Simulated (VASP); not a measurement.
# TiCo (Pm-3m) in VASP: relaxation of cell and atoms with r2SCAN

Aim: the relaxation of cell and atoms of TiCo with r2SCAN.

All numbers are computed with VASP 6.6.1; they aren't measurements. Logs are shortened: lines on timing, memory, paths and dates and some standing lists are left out, and cuts for length are marked.

## 1. The cell of the first run

Symmetry: Pm-3m, No. 221, cubic system. The conventional cell has a = 2.990 Å, b = 2.990 Å, c = 2.990 Å, α = 90.00°, β = 90.00°, γ = 90.00°. Within 3.4 Å of Co (site symmetry m-3m) lie 8 Ti at 2.59 Å and 6 Co at 2.99 Å. Within 3.4 Å of Ti (site symmetry m-3m) lie 8 Co at 2.59 Å and 6 Ti at 2.99 Å.

## 2. Relaxation of cell and atoms, r2SCAN, collinear spin, ferromagnetic start

The input, POSCAR:

```
TiCo
1.0
    2.9900000000      0.0000000000      0.0000000000
    0.0000000000      2.9900000000      0.0000000000
    0.0000000000      0.0000000000      2.9900000000
Co Ti
1 1
Direct
    0.0000000000      0.0000000000      0.0000000000
    0.5000000000      0.5000000000      0.5000000000
```

The input, INCAR.step1:

```
PREC = Accurate
ENCUT = 660
ISMEAR = 1
SIGMA = 0.1
LREAL = F
LASPH = T
NELM = 200
ISPIN = 2
MAGMOM = 1 0
LMAXMIX = 4
GGA = PE
ALGO = Normal
EDIFF = 1E-5
LWAVE = T
LCHARG = F
GGA_COMPAT = F
IBRION = 2
ISIF = 3
EDIFFG = -0.005
NELMIN = 4
NSW = 100
KPAR = 4
```

The input, INCAR.step2:

```
PREC = Accurate
ENCUT = 660
EDIFF = 1E-7
ISMEAR = 1
SIGMA = 0.1
LREAL = F
LASPH = T
NELM = 200
ALGO = Normal
ISIF = 3
LWAVE = F
LCHARG = F
ISPIN = 2
MAGMOM = 1 0
LORBIT = 11
LMAXMIX = 4
METAGGA = R2SCAN
LMIXTAU = T
IBRION = 2
NSW = 80
EDIFFG = -0.01
ISTART = 1
GGA_COMPAT = F
NELMIN = 4
KPAR = 4
```

The input, KPOINTS:

```
regular mesh
0
Gamma
  16 16 16
```

Potentials or basis: VASP PAW PBE potentials, release 64 (Co, Ti_sv).

Started as:

```bash
$ cat potpaw_PBE.64/Co/POTCAR potpaw_PBE.64/Ti_sv/POTCAR > POTCAR
$ cp INCAR.step1 INCAR
$ mpirun -np 4 vasp_std > vasp.out
$ cp INCAR.step2 INCAR
$ mpirun -np 4 vasp_std > vasp.out
```

OUTCAR:

```text
PREC = Accurate
   ENCUT = 660
   EDIFF = 1E-7
   ISMEAR = 1
   LREAL = F
   LASPH = T
   NELM = 200
   ISIF = 3
   ISPIN = 2
   LORBIT = 11
   METAGGA = R2SCAN
   IBRION = 2
   NSW = 80
   EDIFFG = -0.01
   ISTART = 1
   NELMIN = 4

 ion  position               nearest neighbor table
   1  0.000  0.000  0.000-   2 2.59   2 2.59   2 2.59   2 2.59   2 2.59   2 2.59   2 2.59   2 2.59

   2  0.500  0.500  0.500-   1 2.59   1 2.59   1 2.59   1 2.59   1 2.59   1 2.59   1 2.59   1 2.59

  LATTYP: Found a simple cubic cell.
 ALAT       =     2.9900000000

  Lattice vectors:

 A1 = (   2.9900000000,   0.0000000000,   0.0000000000)
 A2 = (   0.0000000000,   2.9900000000,   0.0000000000)
 A3 = (   0.0000000000,   0.0000000000,   2.9900000000)

Analysis of symmetry for initial positions (statically):
=====================================================================
 Subroutine PRICEL returns:
 Original cell was already a primitive cell.

 Routine SETGRP: Setting up the symmetry group for a
 simple cubic supercell.

 Subroutine GETGRP returns: Found 48 space group operations
 (whereof 48 operations were pure point group operations)
 out of a pool of 48 trial point group operations.

The static configuration has the point symmetry O_h .

Analysis of symmetry for dynamics (positions and initial velocities):
=====================================================================
 Subroutine PRICEL returns:
 Original cell was already a primitive cell.

 Routine SETGRP: Setting up the symmetry group for a
 simple cubic supercell.

 Subroutine GETGRP returns: Found 48 space group operations
 (whereof 48 operations were pure point group operations)
 out of a pool of 48 trial point group operations.

The dynamic configuration has the point symmetry O_h .

Analysis of structural, dynamic, and magnetic symmetry:
=====================================================================
 Subroutine PRICEL returns:
 Original cell was already a primitive cell.

 Routine SETGRP: Setting up the symmetry group for a
 simple cubic supercell.

 Subroutine GETGRP returns: Found 48 space group operations
 (whereof 48 operations were pure point group operations)
 out of a pool of 48 trial point group operations.

The overall configuration has the point symmetry O_h .

 Subroutine INISYM returns: Found 48 space group operations
 (whereof 48 operations are pure point group operations),
 and found     1 'primitive' translations

----------------------------------------------------------------------------------------

                                     Primitive cell

  volume of cell :      26.7309

  direct lattice vectors                    reciprocal lattice vectors
     2.990000000  0.000000000  0.000000000     0.334448161  0.000000000  0.000000000
     0.000000000  2.990000000  0.000000000     0.000000000  0.334448161  0.000000000
     0.000000000  0.000000000  2.990000000     0.000000000  0.000000000  0.334448161

  length of vectors
     2.990000000  2.990000000  2.990000000     0.334448161  0.334448161  0.334448161

  position of ions in fractional coordinates (direct lattice)
     0.000000000  0.000000000  0.000000000
     0.500000000  0.500000000  0.500000000

  ion indices of the primitive-cell ions
   primitive index   ion index
                 1           1
                 2           2

----------------------------------------------------------------------------------------

 KPOINTS: regular mesh

Automatic generation of k-mesh.
 Grid dimensions read from file:
 generate k-points for:   16   16   16

 Generating k-lattice:

  Cartesian coordinates                     Fractional coordinates (reciprocal lattice)
     0.020903010  0.000000000  0.000000000     0.062500000  0.000000000  0.000000000
     0.000000000  0.020903010  0.000000000     0.000000000  0.062500000  0.000000000
     0.000000000  0.000000000  0.020903010     0.000000000  0.000000000  0.062500000

  Length of vectors
     0.020903010  0.020903010  0.020903010

  Shift w.r.t. Gamma in fractional coordinates (k-lattice)
     0.000000000  0.000000000  0.000000000

 Subroutine IBZKPT returns following result:
 ===========================================

 Found    165 irreducible k-points:

 Following reciprocal coordinates:
[... 62 lines left out ...]
   IMIX   =      4    mixing-type and parameters
     AMIX     =   0.40;   BMIX     =  1.00
     AMIX_MAG =   1.60;   BMIX_MAG =  1.00
  volume/ion in A,a.u.               =      13.37        90.19
  Fermi-wavevector in a.u.,A,eV,Ry     =   1.510579  2.854580 31.046434  2.281849
  Thomas-Fermi vector in A             =   2.620750
   LORBIT       =     11    0 simple, 1 ext, 2 COOP (PROOUT), +10 PAW based schemes
   METAGGA = R2SCAN    functional components
   LHFCALC =     F    Hartree Fock is set to
   AEXX    =    0.0000 exact exchange contribution
   IVDW    =     0    specifies the selected vdW correction
   LEPSILON=     F    determine dielectric tensor
   LRPA    =     F    only Hartree local field effects (RPA)
 conjugate gradient relaxation of ions
 spin polarized calculation
 Methfessel and Paxton  Order N= 1 SIGMA  =   0.10
  energy-cutoff  :      660.00
  volume of cell :       26.73
 maximum number of plane-waves:      1064
 NGX is ok and might be reduce to    28

--------------------------------------- Ionic step        1  -------------------------------------------

 number of electron      20.9999997 magnetization       0.8842543

 Free energy of the ion-electron system (eV)
  ---------------------------------------------------
  ext. energy  EPLUGINS =         0.00000000
  ---------------------------------------------------
  free energy    TOTEN  =       -27.02466601 eV

  energy without entropy =      -27.02409475  energy(sigma->0) =      -27.02447559

------------------------ aborting loop because EDIFF is reached ----------------------------------------

  FORCE on cell =-STRESS in cart. coord.  units (eV):
  Direction    XX          YY          ZZ          XY          YZ          ZX
  --------------------------------------------------------------------------------------
  -------------------------------------------------------------------------------------
  Total       -0.0307495     -0.0307495     -0.0307495      0.0000000      0.0000000      0.0000000
  in kB       -1.8430389     -1.8430389     -1.8430389      0.0000000      0.0000000      0.0000000
  external PRESSURE =      -1.8430389 kB  Pullay stress =       0.0000000 kB

 VOLUME and BASIS-vectors are now :
 -----------------------------------------------------------------------------
  energy-cutoff  :      660.00
  volume of cell :       26.73
      direct lattice vectors                 reciprocal lattice vectors
     2.990000000  0.000000000  0.000000000     0.334448161  0.000000000  0.000000000
     0.000000000  2.990000000  0.000000000     0.000000000  0.334448161  0.000000000
     0.000000000  0.000000000  2.990000000     0.000000000  0.000000000  0.334448161

 POSITION                                       TOTAL-FORCE (eV/Angst)
 -----------------------------------------------------------------------------------
      0.00000      0.00000      0.00000         0.000000      0.000000      0.000000
      1.49500      1.49500      1.49500         0.000000      0.000000      0.000000
 -----------------------------------------------------------------------------------
    total drift:                                0.000000      0.000000      0.000000

  FREE ENERGIE OF THE ION-ELECTRON SYSTEM (eV)
  ---------------------------------------------------
  free  energy   TOTEN  =       -27.0246660077 eV

  energy  without entropy=      -27.0240947541  energy(sigma->0) =      -27.02447559

--------------------------------------- Ionic step        2  -------------------------------------------

 number of electron      20.9999996 magnetization       0.8842481

 Free energy of the ion-electron system (eV)
  ---------------------------------------------------
  ext. energy  EPLUGINS =         0.00000000
  ---------------------------------------------------
  free energy    TOTEN  =       -27.02467919 eV

  energy without entropy =      -27.02411410  energy(sigma->0) =      -27.02449082

 E-fermi :   9.9196     XC(G=0): -13.6309

 val. band max:        9.9145089224   @ k =   0.5000   0.1875   0.0000
 cond. band min:       9.9198485144   @ k =   0.3750   0.0625   0.0625
 fundamental gap:      0.0053395921
 Fermi energy:         9.9196067506

 spin component 1

 k-point     1 :       0.0000    0.0000    0.0000
  band No.  band energies     occupation
      1     -49.4524      1.00000
      2     -24.5069      1.00000
      3     -24.5069      1.00000
      4     -24.5068      1.00000
      5       1.9578      1.00000
      6       5.1686      1.00000
      7       5.1687      1.00000
      8       7.5241      1.00000
      9       7.5241      1.00000
     10       7.5241      1.00000
     11      10.4415     -0.00000
     12      10.4415     -0.00000
     13      12.7710      0.00000
     14      12.7710      0.00000
[... 403 lines left out ...]
      4     -24.4798      1.00000
      5       5.2187      1.00000
      6       6.0601      1.00000
      7       6.1546      1.00000
      8       7.2727      1.00000
      9       7.5641      1.00000
     10       7.6049      1.00000
     11       8.5450      1.00000
     12       9.9029      0.63892
     13      10.8842     -0.00000
     14      11.0472     -0.00000
     15      12.4060      0.00000

 [... further k-points ...]

 spin component 2

 k-point     1 :       0.0000    0.0000    0.0000
  band No.  band energies     occupation
      1     -49.7512      1.00000
      2     -24.7949      1.00000
      3     -24.7949      1.00000
      4     -24.7949      1.00000
      5       1.5182      1.00000
      6       6.4576      1.00000
      7       6.4581      1.00000
      8       8.4417      1.00000
      9       8.4420      1.00000
     10       8.4420      1.00000
     11      11.4504     -0.00000
     12      11.4506     -0.00000
     13      12.7530      0.00000
     14      12.7530      0.00000
[... 403 lines left out ...]
      4     -24.7668      1.00000
      5       5.6237      1.00000
      6       5.7780      1.00000
      7       8.1087      1.00000
      8       8.1791      1.00000
      9       8.5172      1.00000
     10       8.5493      1.00000
     11       9.5055      1.00000
     12      10.6984     -0.00000
     13      11.0061     -0.00000
     14      11.4825     -0.00000
     15      12.3062      0.00000

 [... further k-points ...]

------------------------ aborting loop because EDIFF is reached ----------------------------------------

  FORCE on cell =-STRESS in cart. coord.  units (eV):
  Direction    XX          YY          ZZ          XY          YZ          ZX
  --------------------------------------------------------------------------------------
  -------------------------------------------------------------------------------------
  Total        0.0199372      0.0199372      0.0199372     -0.0000000      0.0000000      0.0000000
  in kB        1.1976461      1.1976461      1.1976461     -0.0000000      0.0000000      0.0000000
  external PRESSURE =       1.1976461 kB  Pullay stress =       0.0000000 kB

 VOLUME and BASIS-vectors are now :
 -----------------------------------------------------------------------------
  energy-cutoff  :      660.00
  volume of cell :       26.67
      direct lattice vectors                 reciprocal lattice vectors
     2.987782264 -0.000000000  0.000000000     0.334696411  0.000000000 -0.000000000
     0.000000000  2.987782264  0.000000000     0.000000000  0.334696411 -0.000000000
     0.000000000  0.000000000  2.987782264    -0.000000000  0.000000000  0.334696411

 POSITION                                       TOTAL-FORCE (eV/Angst)
 -----------------------------------------------------------------------------------
      0.00000      0.00000      0.00000        -0.000000     -0.000000      0.000000
      1.49389      1.49389      1.49389         0.000000      0.000000      0.000000
 -----------------------------------------------------------------------------------
    total drift:                                0.000000      0.000000      0.000000

  FREE ENERGIE OF THE ION-ELECTRON SYSTEM (eV)
  ---------------------------------------------------
  free  energy   TOTEN  =       -27.0246791878 eV

  energy  without entropy=      -27.0241140966  energy(sigma->0) =      -27.02449082

 reached required accuracy - stopping structural energy minimisation

 total charge

# of ion       s       p       d       tot
------------------------------------------
    1        0.557   0.525   7.239   8.320
    2        2.243   6.197   1.803  10.243
--------------------------------------------------
tot          2.800   6.722   9.042  18.564

 magnetization (x)

# of ion       s       p       d       tot
------------------------------------------
    1        0.042  -0.031   1.359   1.370
    2       -0.008  -0.039  -0.235  -0.283
--------------------------------------------------
tot          0.034  -0.070   1.123   1.087
```

Run time: 15 min. Hardware: 4 MPI ranks of Oxide Virtual Turin-like, shared host; peak memory 0.29 GiB.

What came out:

```
Free energy                                           : -27.0247 eV
Relaxed volume                                        : 13.34 Å³/atom
Relaxed cell                                          : a = 2.988 Å, b = 2.988 Å, c = 2.988 Å, α = 90.00°, β = 90.00°, γ = 90.00°
Space group after relaxing (to 0.1 Å)                 : Pm-3m (No. 221)
Energy gained by relaxing                             : 0.0 meV/atom
Ionic steps                                           : 2
Pressure after relaxing                               : 0.1 GPa
Net moment                                            : 0.88 μB per cell
Site moments                                          : Co +1.37; Ti -0.28 μB
Valence electrons inside the program's atomic spheres : Co 8.32; Ti 10.24
```

Final structure:
```
Co Ti
1.0
     2.98778    0.00000    0.00000
     0.00000    2.98778    0.00000
     0.00000    0.00000    2.98778
Co Ti
1 1
Cartesian
  0.0000 0.0000 0.0000
  1.4939 1.4939 1.4939
```

Levels at points of the mesh, in eV from the Fermi level:
Spin up:
| k point | band 7 | band 8 | band 9 | band 10 | band 11 | band 12 | band 13 | band 14 | band 15 |
| --- | --- | --- | --- | --- | --- | --- | --- | --- | --- |
| (0.00, 0.00, 0.00) | -4.75 | -2.40 | -2.40 | -2.40 | 0.52 | 0.52 | 2.85 | 2.85 | 2.85 |
| (0.50, 0.00, 0.00) | -3.73 | -2.55 | -2.55 | -2.09 | -1.26 | -0.33 | 0.82 | 0.82 | 2.48 |
| (0.50, 0.50, 0.00) | -3.19 | -3.19 | -2.41 | -1.31 | 0.61 | 0.61 | 1.27 | 2.52 | 2.52 |
| (0.50, 0.50, 0.50) | -3.32 | -2.38 | -2.38 | -2.11 | -2.11 | -2.11 | 3.65 | 3.65 | 7.01 |
Spin down:
| k point | band 6 | band 7 | band 8 | band 9 | band 10 | band 11 | band 12 | band 13 | band 14 | band 15 |
| --- | --- | --- | --- | --- | --- | --- | --- | --- | --- | --- |
| (0.00, 0.00, 0.00) | -3.46 | -3.46 | -1.48 | -1.48 | -1.48 | 1.53 | 1.53 | 2.83 | 2.83 | 2.83 |
| (0.50, 0.00, 0.00) | -4.31 | -1.59 | -1.59 | -1.23 | -1.05 | -0.95 | 0.65 | 0.65 | 1.42 | 2.32 |
| (0.50, 0.50, 0.00) | -4.03 | -2.49 | -2.49 | 0.20 | 0.20 | 0.96 | 1.05 | 1.23 | 2.67 | 2.67 |
| (0.50, 0.50, 0.50) | -2.60 | -2.60 | -2.37 | -2.37 | -2.37 | 1.00 | 1.00 | 3.21 | 3.21 | 7.70 |

Caveat: the PAW data sets were made with another functional, which shifts forces and pressure a little.
